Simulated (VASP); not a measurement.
Input of a VASP 6.6.1 run:

Contents of POSCAR:

```
Cr
1.0
    4.3675530935      0.0000000000      0.0000000000
   -2.1837765467      3.7824119313      0.0000000000
    0.0000000000      0.0000000000      2.3566037629
Cr
3
Direct
    0.0000000000      1.0000000000      0.0000000000
    0.3333333333      0.6666666667      0.5000000000
    0.6666666667      0.3333333333      0.5000000000
```

File INCAR.step1:

```
SYSTEM = Cr
PREC = Accurate ; ENCUT = 770
ISMEAR = -1 ; SIGMA = 0.1
LREAL = .False. ; LASPH = .True.
NELM = 120 ; NBANDS = 28
GGA = PE ; ALGO = Normal
EDIFF = 1E-5 ; LWAVE = .True.
LCHARG = .False. ; GGA_COMPAT = .False.
```

INCAR.step2

```
SYSTEM = Cr
PREC = Accurate ; ENCUT = 770
EDIFF = 1E-6 ; ISMEAR = -1
SIGMA = 0.1 ; LREAL = .False.
LASPH = .True. ; NELM = 120
ALGO = Normal ; ISIF = 2
LWAVE = .False. ; LCHARG = .True.
METAGGA = R2SCAN ; LMIXTAU = .True.
LELF = .True. ; LVHAR = .True.
NBANDS = 28 ; ISTART = 1
GGA_COMPAT = .False.
```

KPOINTS

```
regular mesh
0
Gamma
  10 10 15
  0 0 0
```

Potentials or basis: VASP PAW PBE potentials, release 64 (Cr_sv).

Launch:

```sh
$ cat potpaw_PBE.64/Cr_sv/POTCAR > POTCAR
$ cp INCAR.step1 INCAR
$ mpirun -np 1 vasp_std > vasp.out
$ cp INCAR.step2 INCAR
$ mpirun -np 1 vasp_std > vasp.out
```

Q: Predict the band gap on the k mesh.

A: Zero (bands 21 and 22 overlap by 0.49 eV).

Q: What does it give for the pressure?

A: -23.3 GPa.

Stress tensor (GPa, compression positive):
```
-23.14   0.00   0.00
  0.00 -23.14   0.00
  0.00   0.00 -23.59
```

Caveat: the cell stands under tension; the PAW data sets were made with another functional, which shifts forces and pressure a little; the run has no spin polarisation. Spin polarisation is off, so any magnetic state and its effect on volume and gap are missing.

The r2SCAN single point behind this (3 atoms in its input) took 6.4 min (wall time) on one MPI rank of Intel Xeon 6975P-C (Granite Rapids). The host was shared with other jobs.
